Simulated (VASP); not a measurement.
Set up this calculation in VASP 6.6.1, as the native input.

- Task: single point
- Functional: PBE
- Potentials or basis: VASP PAW PBE potentials, release 64 (Ta_pv, H)
- Cutoff: 500 eV
- k mesh: 4 × 4 × 6
- Occupations: gaussian, width 0.1 eV
- Spin: no spin polarisation
- Dipole correction: no
- Further INCAR settings: ALGO = Normal; EDIFF = 1e-06; NBANDS = 32

The structure of Ta4H3 lies in POSCAR:

```
Ta4H3
1.0
    4.8268663480      0.0000000000      0.0000000000
    0.0000000000      4.8268663480      0.0000000000
    0.0000000000      0.0000000000      3.4736564808
Ta H
4 3
Direct
    0.7562472474      0.7562472474      0.2464778730
    0.2437527526      0.2437527526      0.2464778730
    0.7562472474      0.2437527526      0.7535221270
    0.2437527526      0.7562472474      0.7535221270
    0.5000000000      0.0000000000      0.5000000000
    0.0000000000      0.5000000000      0.5000000000
    0.5000000000      0.5000000000      0.0000000000
```

This cell differs from its parent crystal: atoms taken out.

The input as run:

INCAR

```
SYSTEM = Ta4H3
PREC = Accurate
ENCUT = 500
EDIFF = 1E-6
ISMEAR = 0
SIGMA = 0.1
LREAL = .FALSE.
LASPH = .TRUE.
NELM = 120
ALGO = Normal
ISIF = 2
LWAVE = .FALSE.
LCHARG = .FALSE.
GGA = PE
NBANDS = 32
GGA_COMPAT = .FALSE.
```

KPOINTS

```
Automatic mesh
0
G
  4 4 6
  0 0 0
```

Potentials or basis: VASP PAW PBE potentials, release 64 (Ta_pv, H).

Run with:

```bash
$ cat potpaw_PBE.64/Ta_pv/POTCAR potpaw_PBE.64/H/POTCAR > POTCAR
$ mpirun -np 1 vasp_std > vasp.out
```

Results of the run:

```yaml
Pressure: -0.6 GPa
Largest_force: 0.121 eV/Å
Band_gap_on_the_k_mesh: zero (an odd number of electrons rules out a gap without spin polarisation)
```

Caveat: the cell differs from its parent crystal (atoms taken out); spin-orbit coupling is left out, which moves the levels of the heavy elements; an odd number of electrons without spin polarisation forces a metal; a magnetic or distorted state may lie lower.

Wall time 47 s on 1 thread of Intel(R) Xeon(R) Processor (Emerald Rapids), on a shared host, peak memory 0.21 GiB.
